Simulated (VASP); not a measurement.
# P: single point with PBE

P:

```
P
1.0
    -3.34768    3.34768    3.34768
     3.34768   -3.34768    3.34768
     3.34768    3.34768   -3.34768
P
8
Direct
  0.32531 0.00000 0.00000
  0.67469 0.67469 0.67469
  0.00000 0.32531 0.00000
  0.00000 0.00000 0.32531
  0.00000 0.67469 0.00000
  0.32531 0.32531 0.32531
  0.67469 0.00000 0.00000
  0.00000 0.00000 0.67469
```

The cell was generated, and may not be a known phase.

| Property | Result |
| --- | --- |
| Program | VASP 6.6.1 |
| Task | single point |
| Functional | PBE |
| Potentials or basis | VASP PAW PBE potentials, release 64 (P) |
| Cutoff | 520 eV |
| k mesh | 4 × 4 × 4 |
| Occupations | gaussian, width 0.1 eV |
| Spin | no spin polarisation |
| Dipole correction | no |
| Further INCAR settings | ALGO = Normal; EDIFF = 1e-07; NBANDS = 30 |

```yaml
Pressure: 17.9 GPa
Largest_force: 0.023 eV/Å
Band_gap_on_the_k_mesh: zero (bands 20 and 21 overlap by 0.43 eV)
```

Forces in eV/Å, atoms in the order of the input:
```
P   -0.013  0.013  0.013
P   -0.013 -0.013 -0.013
P    0.013 -0.013  0.013
P    0.013  0.013 -0.013
P   -0.013  0.013 -0.013
P    0.013  0.013  0.013
P    0.013 -0.013 -0.013
P   -0.013 -0.013  0.013
```

Levels at points of the mesh, in eV from the Fermi level:
```
           k point  band 17  band 18  band 19  band 20  band 21  band 22  band 23  band 24
(0.00, 0.00, 0.00)    -1.65    -1.65    -1.65    -0.43     1.46     1.70     1.70     1.71
(0.50, 0.00, 0.00)    -1.17    -0.78    -0.58    -0.11     0.00     0.26     0.73     0.74
(0.50, 0.50, 0.50)    -2.65    -0.14    -0.14    -0.14     0.19     0.19     0.19     1.40
```

It took 98 s on 1 thread of Oxide Virtual Turin-like Processor, with other jobs on the host, peak memory 0.26 GiB.

Caveat: the cell stands under pressure.
